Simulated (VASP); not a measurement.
Set up this calculation in VASP 6.6.1, as the native input.

```
Task                   : single point
Functional             : r2SCAN
Potentials or basis    : VASP PAW PBE potentials, release 64 (Cr_pv)
Cutoff                 : 550 eV
k mesh                 : 9 × 9 × 9
Occupations            : fermi-dirac, width 0.1 eV
Spin                   : no spin polarisation
Dipole correction      : no
Further INCAR settings : ALGO = Normal; EDIFF = 1e-06; NBANDS = 12
```

Cr:

```xyz
1
Lattice="-1.4150 1.4150 1.4150 1.4150 -1.4150 1.4150 1.4150 1.4150 -1.4150" Properties=species:S:1:pos:R:3 pbc="T T T"
Cr    0.0000    0.0000    0.0000
```

These files were run (other wordings do the same):

POSCAR

```
Cr
1.0
   -1.4149597590      1.4149597590      1.4149597590
    1.4149597590     -1.4149597590      1.4149597590
    1.4149597590      1.4149597590     -1.4149597590
Cr
1
Direct
    0.0000000000      0.0000000000      0.0000000000
```

INCAR.step1

```
SYSTEM = Cr
  ALGO = Normal
  EDIFF = 1E-5
  ENCUT = 550
  GGA = PE
  GGA_COMPAT = .FALSE.
  ISMEAR = -1
  LASPH = .TRUE.
  LCHARG = .FALSE.
  LREAL = .FALSE.
  LWAVE = .TRUE.
  NBANDS = 12
  NELM = 120
  PREC = Accurate
  SIGMA = 0.1
```

INCAR.step2

```
SYSTEM = Cr
  ALGO = Normal
  EDIFF = 1E-6
  ENCUT = 550
  GGA_COMPAT = .FALSE.
  ISIF = 2
  ISMEAR = -1
  ISTART = 1
  LASPH = .TRUE.
  LCHARG = .TRUE.
  LELF = .TRUE.
  LMIXTAU = .TRUE.
  LREAL = .FALSE.
  LVHAR = .TRUE.
  LWAVE = .FALSE.
  METAGGA = R2SCAN
  NBANDS = 12
  NELM = 120
  PREC = Accurate
  SIGMA = 0.1
```

KPOINTS

```
k-points
0
G
  9 9 9
  0 0 0
```

Potentials or basis: VASP PAW PBE potentials, release 64 (Cr_pv).

Run with:

```bash
$ cat potpaw_PBE.64/Cr_pv/POTCAR > POTCAR
$ cp INCAR.step1 INCAR
$ mpirun -np 1 vasp_std > vasp.out
$ cp INCAR.step2 INCAR
$ mpirun -np 1 vasp_std > vasp.out
```

It gave:

```
Pressure               : 0.4 GPa
Band gap on the k mesh : zero (bands 6 and 7 overlap by 3.19 eV)
```

Caveat: the PAW data sets were made with another functional, which shifts forces and pressure a little; the run has no spin polarisation.

Wall time 50 s on 1 thread of Intel Xeon 8259CL, on a shared host, peak memory 0.1 GiB.
